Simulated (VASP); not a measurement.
## Te: electric field gradients with PBE

Crystal: Te.

```
Te
1.0
     0.00000    2.46692    2.32040
     2.46692    0.00000    2.32040
     2.46692    2.46692    0.00000
Te
1
Direct
  0.00000 0.00000 0.00000
```

This cell differs from its parent crystal: z stretched by -4 % at fixed volume.

```
Program                : VASP 6.6.1
Task                   : electric field gradients
Functional             : PBE
Potentials or basis    : VASP PAW PBE potentials, release 64 (Te)
Cutoff                 : 400 eV
k mesh                 : 14 × 14 × 14
Occupations            : fermi-dirac, width 0.05 eV
Spin                   : no spin polarisation
Dipole correction      : no
Further INCAR settings : ALGO = Normal; EDIFF = 1e-08; NBANDS = 9
```

* Pressure: 0.0 GPa
* Band gap on the k mesh: zero (bands 3 and 4 overlap by 5.33 eV)
* Largest electric field gradient by atom: Te +26.2 V/Å²

Stress tensor (GPa, compression positive):
```
 0.42  0.00  0.00
 0.00  0.42  0.00
 0.00  0.00 -0.91
```

Levels at points of the mesh, in eV from the Fermi level:
```csv
k point,band 1,band 2,band 3,band 4,band 5,band 6,band 7
"(0.00, 0.00, 0.00)",-13.90,3.02,3.03,3.03,9.37,9.37,9.78
"(0.50, 0.00, 0.00)",-11.02,-6.05,1.35,2.07,6.81,8.26,9.42
"(0.50, 0.50, 0.00)",-9.51,-5.05,-1.24,-1.24,3.39,4.11,18.01
"(0.50, 0.00, 0.50)",-10.05,-5.45,-0.80,-0.33,4.00,4.60,17.75
```

Electric field gradients, principal values (V/Å²):
| atom | least | middle | greatest (by size) |
| --- | --- | --- | --- |
| 1 Te | -13.120 | -13.120 | 26.241 |

It took 38 s on 1 thread of AMD EPYC 7R43 64-Core Processor (Zen 3), with other jobs on the host, peak memory 0.13 GiB.

Caveat: without QUAD_EFG the Cq values of the log hold for a quadrupole moment of 1 mb, not for the nuclei; spin-orbit coupling is left out, which moves the levels of the heavy elements.
